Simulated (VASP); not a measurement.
A run of VASP 6.6.1 is set up as follows.

The input INCAR:

```
SYSTEM = Sn
PREC = Accurate
ENCUT = 520
EDIFF = 1E-6
ISMEAR = 0
SIGMA = 0.15
LREAL = .False.
LASPH = .True.
NELM = 60
ALGO = Fast
ISIF = 2
LWAVE = .False.
LCHARG = .False.
GGA = PS
NBANDS = 36
```

The input KPOINTS:

```
regular mesh
0
Gamma
  16 16 4
  0 0 0
```

The input POSCAR:

```
Sn
1.0
   -1.7265390000      1.7755470000     -2.3383420000
   -1.7265390000     -1.7755470000      2.3383420000
    0.0000000000     13.0425524532      6.4909019311
Sn
4
Direct
    0.0848862387     -0.0848862387      0.6915964317
    0.2621266055      0.7378733945      0.0987994902
    0.5363798166      0.4636201834      0.2963984707
    0.8106330276      0.1893669724      0.4939974512
```

Potentials or basis: VASP PAW PBE potentials, release 64 (Sn_d).

The run is started by

```sh
$ cat potpaw_PBE.64/Sn_d/POTCAR > POTCAR
$ mpirun -np 1 vasp_std > vasp.out
```

(1) What does it give for the largest force?

(2) Predict the pressure.

(3) Estimate the band gap on the k mesh.

Results:

(1) 0.371 eV/Å.

(2) -3.8 GPa.

(3) zero (bands 28 and 29 overlap by 5.77 eV).

Caveat: the cell differs from its parent crystal (the distance across one plane changed); the cell stands under tension; the PAW data sets were made with another functional, which shifts forces and pressure a little; spin-orbit coupling is left out, which moves the levels of the heavy elements.

The PBEsol single point behind this (4 atoms in its input) took 33 min (wall time) on one MPI rank of virtual AMD Turin. The host was shared, so the time is rough.
